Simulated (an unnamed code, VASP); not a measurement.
Fe in VASP and in the unnamed code

File INCAR:

```
ALGO = Normal
DIPOL = 0.5 0.5 0.500
EDIFF = 1E-6
ENCUT = 520
GGA = CA
IDIPOL = 3
ISIF = 2
ISMEAR = 0
ISPIN = 2
LASPH = True
LCHARG = True
LDIPOL = True
LELF = True
LMAXMIX = 4
LORBIT = 11
LREAL = False
LVACPOTAV = True
LVHAR = True
LWAVE = False
MAGMOM = 2.19 2.19 2.19 2.19 2.19 2.19
NBANDS = 37
NELM = 150
PREC = Accurate
SIGMA = 0.1
```

File KPOINTS:

```
k-points
0
Gamma
  15 15 1
```

POSCAR

```
Fe
1.0
    2.3821020009      0.0000000000      0.0000000000
   -0.7940340003      2.2458673044      0.0000000000
    0.0000000000      0.0000000000     24.7248906959
Fe
6
Direct
    0.5000000000      0.5000000000      0.3033380447
    0.0000000000      0.0000000000      0.3820028268
    0.5000000000      0.5000000000      0.4606676089
    0.0000000000      0.0000000000      0.5393323911
    0.5000000000      0.5000000000      0.6179971732
    0.0000000000      0.0000000000      0.6966619553
```

Input for the unnamed code:

```yaml
crystal:
  lattice:
    - [2.3821020009, 0.0, 0.0]
    - [-0.7940340003, 2.2458673044, 0.0]
    - [0.0, 0.0, 24.7248906959]
  atoms:
    - { symbol: Fe, position: [0.5, 0.5, 0.3033380447], spin: 2.19 }
    - { symbol: Fe, position: [0.0, 0.0, 0.3820028268], spin: 2.19 }
    - { symbol: Fe, position: [0.5, 0.5, 0.4606676089], spin: 2.19 }
    - { symbol: Fe, position: [0.0, 0.0, 0.5393323911], spin: 2.19 }
    - { symbol: Fe, position: [0.5, 0.5, 0.6179971732], spin: 2.19 }
    - { symbol: Fe, position: [0.0, 0.0, 0.6966619553], spin: 2.19 }
basis:
  ecutwfc: 420
kpoints:
  mp_grid: { grid: [15, 15, 1] }
hamiltonian:
  xc: lda
scf:
  occupations: { method: gaussian, width: 0.1 }
output:
  forces: true
  stress: true
  eigenvalues: true
  populations: true
  write_density: true
  write_potential: true
  elf: true
  volumetric_format: npy
magnetization:
  spin_polarized: true
efield:
  axis: 3
  dipole_correction: true
  ramp_width: 0.04
```

Alike in both runs: task single point; functional LDA; k mesh 15 × 15 × 1; occupations gaussian, width 0.1 eV; collinear spin.

|  | VASP | unnamed code |
| --- | --- | --- |
| version | VASP 6.6.1 | unnamed code |
| potentials or method | VASP PAW LDA potentials, release 64 (Fe) | scalar-relativistic, plane waves, PAW |
| plane-wave cutoff (eV) | 520 | 420 |
| valence electrons in the cell | 48 | 96 |

|  | VASP | unnamed code | unnamed code less VASP |
| --- | --- | --- | --- |
| gap on the k mesh at the Fermi level (eV) | none | none | - |
| rms of the force components (eV/Å) | 0.087 | 0.074 | -0.0131 |
| net moment per atom (μB) | 2.07 | 2.11 | +0.039 |
| size of the moment on the site where the two differ most (μB) | 1.97 | 2.04 | +0.070 |
| work function, face that differs most (eV) | 5.27 | 5.27 | +0.001 |

LDA's correlation is that of Perdew and Zunger in VASP and of Perdew and Wang (1992) in the unnamed code. Site moments also hang on the region over which each program counts them. Atom by atom the forces differ by 0.019 eV/Å (rms over components). A gap of «none» marks a metal or a gap that the smearing closes. VASP's potentials hold 48 valence electrons a cell and the unnamed code's 96, so a difference there can come from the potentials and not from the codes. The unnamed code's warnings: stability check not made, xc potential rough in thin density.

Time and hardware:

|  | VASP | unnamed code |
| --- | --- | --- |
| wall time | not given | 131 s |
| run on | 1 core | 4 threads |
| processor | virtual AMD Turin | Intel Xeon 6975P-C (Granite Rapids) |
| launch command | `mpirun -np 1 vasp_std > vasp.out` | `dft run input.yaml --threads 4 --pin off --max-ram 8192MiB --backend cpu --events-out ev --progress --plain --runs-dir out` |

Each run was timed once on a shared host, so it is rough. A time includes anything else that the run computed. The unnamed code was a development build.
